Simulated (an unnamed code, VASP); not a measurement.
Two plane-wave programs on H4C

The input INCAR:

```
PREC     = Accurate       # precision mode
ENCUT    = 520            # plane-wave cutoff, eV
EDIFF    = 1E-6           # SCF threshold, eV
ISMEAR   = 0              # smearing method
SIGMA    = 0.005          # smearing width, eV
LREAL    = False          # projectors in reciprocal space
LASPH    = True           # aspherical terms in the spheres
NELM     = 80             # most SCF steps
ALGO     = Normal         # electronic algorithm
ISIF     = 2              # what is computed and relaxed
LWAVE    = False          # write WAVECAR
LCHARG   = False          # write CHGCAR
GGA      = PS             # functional
IBRION   = 2              # ionic algorithm
NSW      = 100            # ionic steps
EDIFFG   = -0.01          # ionic threshold
ISYM     = 0
```

The input KPOINTS:

```
Automatic mesh
0
Gamma
  1 1 1
```

Contents of POSCAR:

```
H4C
1.0
   15.0000000000      0.0000000000      0.0000000000
    0.0000000000     15.5000000000      0.0000000000
    0.0000000000      0.0000000000     16.0000000000
H C
4 1
Direct
    0.5017059536      0.4990634116      0.4322102960
    0.4332692421      0.4988705723      0.5238755595
    0.5335063326      0.4442486882      0.5209015848
    0.5334089368      0.5568478981      0.5248939725
    0.4981095349      0.5009694297      0.4981185873
```

Input for the unnamed code:

```yaml
crystal:
  lattice:
    - [15.0, 0.0, 0.0]
    - [0.0, 15.5, 0.0]
    - [0.0, 0.0, 16.0]
  atoms:
    - { symbol: H, position: [0.5017059536, 0.4990634116, 0.432210296] }
    - { symbol: C, position: [0.4981095349, 0.5009694297, 0.4981185873] }
    - { symbol: H, position: [0.4332692421, 0.4988705723, 0.5238755595] }
    - { symbol: H, position: [0.5335063326, 0.4442486882, 0.5209015848] }
    - { symbol: H, position: [0.5334089368, 0.5568478981, 0.5248939725] }
  symmetry: { detect: false }
basis:
  ecutwfc: 420
kpoints:
  mp_grid: { grid: [1, 1, 1] }
hamiltonian:
  xc: pbesol
scf:
  occupations: { method: gaussian, width: 0.005 }
output:
  forces: true
  eigenvalues: true
relax:
  adjacent_minimum: "off"
  f_tol: 0.01
  max_steps: 80
```

Alike in both runs: task relaxation of the atoms; functional PBEsol; k mesh 1 × 1 × 1; occupations gaussian, width 0.005 eV; no spin polarisation.

```csv
,VASP,unnamed code
version,VASP 6.6.1,unnamed code
potentials or method,"VASP PAW PBE potentials, release 64 (H, C)","scalar-relativistic, plane waves, PAW"
plane-wave cutoff (eV),520,420
valence electrons in the cell,8,8
```

```tsv
	VASP	unnamed code	unnamed code less VASP
gap on the k mesh at the Fermi level, each at its own relaxed structure (eV)	8.93	8.93	0.000
```

VASP's potentials were made for PBE, not for PBEsol.
